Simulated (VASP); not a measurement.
# I (P6_3/mmc) in VASP: further runs

The runs below take I through single point, with LDA.

All numbers are computed with VASP 6.6.1; they aren't measurements. Logs are shortened: lines on timing, memory, paths and dates and some standing lists are left out, and cuts for length are marked.

### Step 1. The cell of the first run

Symmetry: P6_3/mmc, No. 194, hexagonal system. Conventional cell: a = 3.445 Å, b = 3.445 Å, c = 4.934 Å, α = 90.00°, β = 90.00°, γ = 120.00°. Within 4.2 Å of I (site symmetry -6m2) lie 12 I at 3.17 to 3.44 Å.

### Step 2. Single point, LDA (25.36 Å³/atom)

The input, POSCAR:

```
I
1.0
    3.4448505406      0.0000000000      0.0000000000
   -1.7224252703      2.9833280804      0.0000000000
    0.0000000000      0.0000000000      4.9343134489
I
2
Direct
    0.3333333333      0.6666666667      0.2500000000
    0.6666666667      0.3333333333      0.7500000000
```

The input, INCAR.step1:

```
PREC = Accurate ; ENCUT = 520
EDIFF = 1E-7 ; ISMEAR = -1
SIGMA = 0.08 ; LREAL = F
LASPH = T ; NELM = 80
ALGO = Normal ; ISIF = 2
LWAVE = F ; LCHARG = T
GGA = CA ; NBANDS = 14
```

The input, KPOINTS.step1:

```
Automatic mesh
0
Gamma
  12 12 7
```

The input, INCAR.step2:

```
PREC = Accurate ; ENCUT = 520
EDIFF = 1E-7 ; ISMEAR = -5
SIGMA = 0.08 ; LREAL = F
LASPH = T ; NELM = 80
ALGO = Normal ; ISIF = 2
LWAVE = F ; LCHARG = F
GGA = CA ; LORBIT = 10
NEDOS = 1001 ; ICHARG = 11
```

The input, KPOINTS.step2:

```
Automatic mesh
0
Gamma
  18 18 11
```

Potentials or basis: VASP PAW LDA potentials, release 64 (I).

The run is started by

```sh
> cat potpaw_LDA.64/I/POTCAR > POTCAR
> cp INCAR.step1 INCAR
> cp KPOINTS.step1 KPOINTS
> mpirun -np 1 vasp_std > vasp.out
> cp INCAR.step2 INCAR
> cp KPOINTS.step2 KPOINTS
> mpirun -np 1 vasp_std > vasp.out
```

OUTCAR:

```text
PREC = Accurate
   ENCUT = 520
   EDIFF = 1E-7
   ISMEAR = -5
   LREAL = F
   LASPH = T
   NELM = 80
   ISIF = 2
   GGA = CA
   LORBIT = 10
   ICHARG = 11

 ion  position               nearest neighbor table
   1  0.333  0.667  0.250-   2 3.17   2 3.17   2 3.17   2 3.17   2 3.17   2 3.17
   2  0.667  0.333  0.750-   1 3.17   1 3.17   1 3.17   1 3.17   1 3.17   1 3.17

  LATTYP: Found a hexagonal cell.
 ALAT       =     3.4448505406
 C/A-ratio  =     1.4323737389

  Lattice vectors:

 A1 = (   3.4448505406,   0.0000000000,   0.0000000000)
 A2 = (  -1.7224252703,   2.9833280804,   0.0000000000)
 A3 = (   0.0000000000,   0.0000000000,   4.9343134489)

Analysis of symmetry for initial positions (statically):
=====================================================================
 Subroutine PRICEL returns:
 Original cell was already a primitive cell.

 Routine SETGRP: Setting up the symmetry group for a
 hexagonal supercell.

 Subroutine GETGRP returns: Found 24 space group operations
 (whereof 12 operations were pure point group operations)
 out of a pool of 24 trial point group operations.

The static configuration has the point symmetry D_3d.
 The point group associated with its full space group is D_6h.

Analysis of symmetry for dynamics (positions and initial velocities):
=====================================================================
 Subroutine PRICEL returns:
 Original cell was already a primitive cell.

 Routine SETGRP: Setting up the symmetry group for a
 hexagonal supercell.

 Subroutine GETGRP returns: Found 24 space group operations
 (whereof 12 operations were pure point group operations)
 out of a pool of 24 trial point group operations.

The dynamic configuration has the point symmetry D_3d.
 The point group associated with its full space group is D_6h.

 Subroutine INISYM returns: Found 24 space group operations
 (whereof 12 operations are pure point group operations),
 and found     1 'primitive' translations

----------------------------------------------------------------------------------------

                                     Primitive cell

  volume of cell :      50.7105

  direct lattice vectors                    reciprocal lattice vectors
     3.444850541  0.000000000  0.000000000     0.290288356  0.167598060  0.000000000
    -1.722425270  2.983328080  0.000000000     0.000000000  0.335196121  0.000000000
[... 100 lines left out ...]
   EMIN   =  10.00;   EMAX   =-10.00  energy-range for DOS
   EFERMI =   0.00;   METHOD = LEGACY
   ISMEAR =    -5;   SIGMA  =   0.08  broadening in eV -4-tet -1-fermi 0-gaus
   EFERMI_NEDOS =   21; number of points for ismear=-14 and -15
   IALGO  =     38    algorithm
   IMIX   =      4    mixing-type and parameters
     AMIX     =   0.40;   BMIX     =  1.00
     AMIX_MAG =   1.60;   BMIX_MAG =  1.00
  volume/ion in A,a.u.               =      25.36       171.11
  Fermi-wavevector in a.u.,A,eV,Ry     =   1.065986  2.014421 15.460653  1.136326
  Thomas-Fermi vector in A             =   2.201555
   LORBIT       =     10    0 simple, 1 ext, 2 COOP (PROOUT), +10 PAW based schemes
   GGA     = CA    functional components
   LHFCALC =     F    Hartree Fock is set to
   AEXX    =    0.0000 exact exchange contribution
   IVDW    =     0    specifies the selected vdW correction
   LEPSILON=     F    determine dielectric tensor
   LRPA    =     F    only Hartree local field effects (RPA)
 non-spin polarized calculation
 Fermi weights with tetrahedron method with Bloechl corrections
  energy-cutoff  :      520.00
  volume of cell :       50.71
 maximum number of plane-waves:      1385
 NGX is ok and might be reduce to    28

 number of electron      14.0000000 magnetization

 Free energy of the ion-electron system (eV)
  ---------------------------------------------------
  ext. energy  EPLUGINS =         0.00000000
  ---------------------------------------------------
  free energy    TOTEN  =        -2.93072390 eV

  energy without entropy =       -2.93072390  energy(sigma->0) =       -2.93072390

 E-fermi :   9.3243     XC(G=0): -10.7934

 val. band max:        9.3971515750   @ k =   0.3333  -0.0000   0.1818
 cond. band min:       9.2935407008   @ k =   0.0556   0.0556   0.4545
 fundamental gap:     -0.1036108742
 Fermi energy:         9.3242640732

 k-point     1 :       0.0000    0.0000    0.0000
  band No.  band energies     occupation
      1      -6.9896      2.00000
      2      -3.0805      2.00000
      3       1.9758      2.00000
      4       8.4695      2.00000
      5       8.4695      2.00000
      6      10.3402      0.00000
      7      10.3402      0.00000
      8      11.9687      0.00000
      9      14.0781      0.00000
     10      16.9137      0.00000
     11      17.8718      0.00000
[... 309 lines left out ...]
 k-point    24 :       0.3889    0.1111    0.0000
  band No.  band energies     occupation
      1      -4.6219      2.00000
      2      -3.0964      2.00000
      3       3.2689      2.00000
      4       4.7051      2.00000
      5       5.1582      2.00000
      6       5.9464      2.00000
      7       7.3105      2.00000
      8       9.1885      1.66749
      9      13.5901      0.00000
     10      14.5474      0.00000
     11      18.0410      0.00000

 [... further k-points ...]

------------------------ aborting loop because EDIFF is reached ----------------------------------------

  FORCE on cell =-STRESS in cart. coord.  units (eV):
  Direction    XX          YY          ZZ          XY          YZ          ZX
  --------------------------------------------------------------------------------------
  -------------------------------------------------------------------------------------
  Total        4.6938326      4.6938326      4.7885537      0.0000000      0.0000000      0.0000000
  in kB      148.2996217    148.2996217    151.2922960      0.0000000      0.0000000      0.0000000
  external PRESSURE =     149.2971798 kB  Pullay stress =       0.0000000 kB

 VOLUME and BASIS-vectors are now :
 -----------------------------------------------------------------------------
  energy-cutoff  :      520.00
  volume of cell :       50.71
      direct lattice vectors                 reciprocal lattice vectors
     3.444850541  0.000000000  0.000000000     0.290288356  0.167598060  0.000000000
    -1.722425270  2.983328080  0.000000000     0.000000000  0.335196121  0.000000000
     0.000000000  0.000000000  4.934313449     0.000000000  0.000000000  0.202662439

 POSITION                                       TOTAL-FORCE (eV/Angst)
 -----------------------------------------------------------------------------------
     -0.00000      1.98889      1.23358        -0.000000      0.000000      0.000000
      1.72243      0.99444      3.70074         0.000000     -0.000000      0.000000
 -----------------------------------------------------------------------------------
    total drift:                               -0.000000      0.000000      0.000000

  FREE ENERGIE OF THE ION-ELECTRON SYSTEM (eV)
  ---------------------------------------------------
  free  energy   TOTEN  =        -2.9307239046 eV

  energy  without entropy=       -2.9307239046  energy(sigma->0) =       -2.93072390

 total charge

# of ion       s       p       d       tot
------------------------------------------
    1        1.567   2.626   0.070   4.263
    2        1.567   2.626   0.070   4.263
--------------------------------------------------
tot          3.134   5.252   0.140   8.526
```

OUTCAR.step1:

```text
PREC = Accurate
   ENCUT = 520
   EDIFF = 1E-7
   ISMEAR = -1
   LREAL = F
[... 633 lines left out ...]
     -0.00000      1.98889      1.23358         0.000000     -0.000000      0.000000
      1.72243      0.99444      3.70074        -0.000000      0.000000      0.000000
 -----------------------------------------------------------------------------------
    total drift:                               -0.000000      0.000000      0.000000

  FREE ENERGIE OF THE ION-ELECTRON SYSTEM (eV)
  ---------------------------------------------------
  free  energy   TOTEN  =        -2.9410468742 eV

  energy  without entropy=       -2.8986977732  energy(sigma->0) =       -2.91987232
```

OSZICAR.step1:

```text
N       E                     dE             d eps       ncg     rms          rms(c)
DAV:   1     0.648567421054E+02    0.64857E+02   -0.57142E+03  2128   0.849E+02
DAV:   2     0.480067162011E+00   -0.64377E+02   -0.60057E+02  2894   0.138E+02
DAV:   3    -0.289997337820E+01   -0.33800E+01   -0.33484E+01  2842   0.355E+01
DAV:   4    -0.294392761598E+01   -0.43954E-01   -0.43940E-01  2648   0.487E+00
DAV:   5    -0.294486336314E+01   -0.93575E-03   -0.93574E-03  2824   0.702E-01    0.120E+01
DAV:   6    -0.294168746727E+01    0.31759E-02   -0.31409E-03  2682   0.287E-01    0.728E+00
DAV:   7    -0.294116372229E+01    0.52374E-03   -0.44438E-03  2728   0.335E-01    0.105E-01
DAV:   8    -0.294104747396E+01    0.11625E-03   -0.44937E-04  2596   0.115E-01    0.606E-02
DAV:   9    -0.294104648039E+01    0.99357E-06   -0.19948E-05  2928   0.248E-02    0.204E-02
DAV:  10    -0.294104684960E+01   -0.36921E-06   -0.46735E-07  2584   0.456E-03    0.532E-03
DAV:  11    -0.294104687421E+01   -0.24615E-07   -0.10247E-07  1946   0.180E-03
   1 F= -.29410469E+01 E0= -.29198723E+01  d E =-.423491E-01
```

Run time: 52 s. Hardware: 1 thread of AMD EPYC 9R45 (Zen 5), shared host; peak memory 0.2 GiB.

Results:

| Item | Value |
| --- | --- |
| Valence electrons inside the program's atomic spheres | I 4.26 |

Caveat: spin-orbit coupling is left out, which moves the levels of the heavy elements.

### Step 3. Single point, LDA (25.36 Å³/atom)

POSCAR is that of step 2.

The input, INCAR.step1:

```
SYSTEM = I
ALGO = Normal ; EDIFF = 1E-6
ENCUT = 520 ; ISIF = 2
ISMEAR = -1 ; LASPH = .True.
LCHARG = .True. ; LREAL = .False.
LWAVE = .False. ; NBANDS = 14
NELM = 60 ; PREC = Accurate
SIGMA = 0.08
```

The input, KPOINTS.step1:

```
k-points
0
Gamma
  12 12 7
  0 0 0
```

The input, INCAR.step2:

```
SYSTEM = I
ALGO = Normal ; EDIFF = 1E-6
ENCUT = 520 ; ICHARG = 11
ISIF = 2 ; ISMEAR = -5
LASPH = .True. ; LCHARG = .False.
LORBIT = 10 ; LREAL = .False.
LWAVE = .False. ; NBANDS = 14
NEDOS = 1001 ; NELM = 60
PREC = Accurate ; SIGMA = 0.08
```

The input, KPOINTS.step2:

```
k-points
0
Gamma
  18 18 11
  0 0 0
```

Potentials or basis: VASP PAW LDA potentials, release 64 (I).

The run is started by

```sh
> cat potpaw_LDA.64/I/POTCAR > POTCAR
> cp INCAR.step1 INCAR
> cp KPOINTS.step1 KPOINTS
> mpirun -np 1 vasp_std > vasp.out
> cp INCAR.step2 INCAR
> cp KPOINTS.step2 KPOINTS
> mpirun -np 1 vasp_std > vasp.out
```

OUTCAR:

```text
SYSTEM = I
   EDIFF = 1E-6
   ENCUT = 520
   ICHARG = 11
   ISIF = 2
   ISMEAR = -5
   LASPH = .True.
   LORBIT = 10
   LREAL = .False.
   NELM = 60
   PREC = Accurate

 ion  position               nearest neighbor table
   1  0.333  0.667  0.250-   2 3.17   2 3.17   2 3.17   2 3.17   2 3.17   2 3.17
   2  0.667  0.333  0.750-   1 3.17   1 3.17   1 3.17   1 3.17   1 3.17   1 3.17

  LATTYP: Found a hexagonal cell.
 ALAT       =     3.4448505406
 C/A-ratio  =     1.4323737389

  Lattice vectors:

[... 604 lines left out ...]
  -------------------------------------------------------------------------------------
  Total        4.6934470      4.6934470      4.7883044      0.0000000      0.0000000      0.0000000
  in kB      148.2874388    148.2874388    151.2844194      0.0000000      0.0000000      0.0000000
  external PRESSURE =     149.2864323 kB  Pullay stress =       0.0000000 kB

 VOLUME and BASIS-vectors are now :
 -----------------------------------------------------------------------------
  energy-cutoff  :      520.00
  volume of cell :       50.71
      direct lattice vectors                 reciprocal lattice vectors
     3.444850541  0.000000000  0.000000000     0.290288356  0.167598060  0.000000000
    -1.722425270  2.983328080  0.000000000     0.000000000  0.335196121  0.000000000
     0.000000000  0.000000000  4.934313449     0.000000000  0.000000000  0.202662439

 POSITION                                       TOTAL-FORCE (eV/Angst)
 -----------------------------------------------------------------------------------
     -0.00000      1.98889      1.23358        -0.000000      0.000000      0.000000
      1.72243      0.99444      3.70074         0.000000      0.000000      0.000000
 -----------------------------------------------------------------------------------
    total drift:                               -0.000000      0.000000      0.000000

  FREE ENERGIE OF THE ION-ELECTRON SYSTEM (eV)
  ---------------------------------------------------
  free  energy   TOTEN  =        -2.9307239316 eV

  energy  without entropy=       -2.9307239316  energy(sigma->0) =       -2.93072393

 total charge

# of ion       s       p       d       tot
------------------------------------------
    1        1.567   2.626   0.070   4.263
    2        1.567   2.626   0.070   4.263
--------------------------------------------------
tot          3.134   5.252   0.140   8.526
```

Wall time 56 s (1 thread of AMD EPYC 9R45 (Zen 5), shared host); peak memory 0.22 GiB.

What came out:

| Property | Result |
| --- | --- |
| Valence electrons inside the program's atomic spheres | I 4.26 |

Caveat: spin-orbit coupling is left out, which moves the levels of the heavy elements.
